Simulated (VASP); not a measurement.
Input of a VASP 6.6.1 run:

Contents of INCAR:

```
ALGO = Normal ; EDIFF = 1E-6
ENCUT = 600 ; GGA = PE
GGA_COMPAT = F ; ISIF = 2
ISMEAR = -1 ; LASPH = T
LCHARG = F ; LREAL = F
LWAVE = F ; NBANDS = 13
NELM = 120 ; PREC = Accurate
SIGMA = 0.1
```

KPOINTS

```
k-points
0
Gamma
  6 6 6
```

POSCAR

```
Al2O
1.0
    0.0097962729      2.7816406741      2.9030623716
    2.9497699591     -0.0374221632      2.9502808077
    2.9035331537      2.7826323213      0.0088146423
Al O
2 1
Direct
    0.2647100000      0.2628700000      0.2256600000
    0.7605900000      0.7472000000      0.7379300000
    0.0140100000      0.9889300000      0.9976000000
```

Potentials or basis: VASP PAW PBE potentials, release 64 (Al, O).

Launch:

```sh
$ cat potpaw_PBE.64/Al/POTCAR potpaw_PBE.64/O/POTCAR > POTCAR
$ mpirun -np 1 vasp_std > vasp.out
```

Problem. Predict the pressure.

Solution. -1.9 GPa.

Problem. Predict the band gap on the k mesh.

Solution. Zero (bands 6 and 7 overlap by 1.43 eV).

Problem. Predict the largest force.

Solution. 0.391 eV/Å.

Forces on the atoms (eV/Å):
```
Al   0.007 -0.120  0.075
Al   0.008 -0.175  0.183
O   -0.016  0.294 -0.258
```

Timing: the PBE single point behind this (3 atoms in its input) took 51 s of wall time on one MPI rank of Intel Xeon 8481C. The host was shared with other jobs, which can slow a run.
